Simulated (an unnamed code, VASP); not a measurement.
## One calculation of BiO4, two programs

```
Bi O
1.0
     4.32441    0.00000    0.00000
     2.16220   -2.16220    3.13291
     2.16220   -6.48661   -3.13291
Bi O
2 8
Direct
  0.00000 0.00000 0.00000
  0.50000 0.50000 0.50000
  0.37500 0.37500 0.87500
  0.87500 0.87500 0.37500
  0.12500 0.12500 0.62500
  0.62500 0.62500 0.12500
  0.79840 0.60481 0.79840
  0.29840 0.10481 0.29840
  0.70160 0.89519 0.70160
  0.20160 0.39519 0.20160
```

Alike in both runs: task single point; functional PBE; k mesh 6 × 6 × 6; occupations gaussian, width 0.2 eV; no spin polarisation.

|  | VASP | unnamed code |
| --- | --- | --- |
| version | VASP 6.6.1 | unnamed code |
| potentials or method | VASP PAW PBE potentials, release 64 (Bi_d, O) | scalar-relativistic, plane waves, PAW |
| plane-wave cutoff (eV) | 520 | 420 |
| valence electrons in the cell | 78 | 78 |

The unnamed code gave:

```
gap on the k mesh at the Fermi level (eV)                     : none
pressure (GPa)                                                : 0.1
traceless stress, the component that is largest in VASP (GPa) : 0.07
rms of the force components (eV/Å)                            : 0.003
```

Task: Estimate VASP's values.

Result: gap on the k mesh at the Fermi level (eV): none; pressure (GPa): 1.2; traceless stress, the component that is largest in VASP (GPa): 2.50; rms of the force components (eV/Å): 0.447.

Atom by atom the forces differ by 0.449 eV/Å (rms over components). A gap of «none» marks a metal or a gap that the smearing closes. With one functional, cell and mesh, what is left measures potentials, basis and numerics.

Spin-orbit coupling is off throughout. Noted on VASP's run: the standard files for N, O and F lose accuracy on very short bonds.

Time and hardware:

|  | VASP | unnamed code |
| --- | --- | --- |
| wall time | not given | 42 s |
| run on | 1 core | 1 thread |
| processor | Intel Xeon 6975P-C (Granite Rapids) | Intel Xeon at 2.5 GHz (Skylake/Cascade Lake) |
| launch command | `mpirun -np 1 vasp_std > vasp.out` | `dft run input.yaml --threads 1 --pin off --max-ram 2560MiB --backend cpu --events-out ev --progress --plain --runs-dir out` |

Each time is that of a single run on a shared host, so it is rough. A run may also have computed things that aren't shown. The unnamed code was a development build.
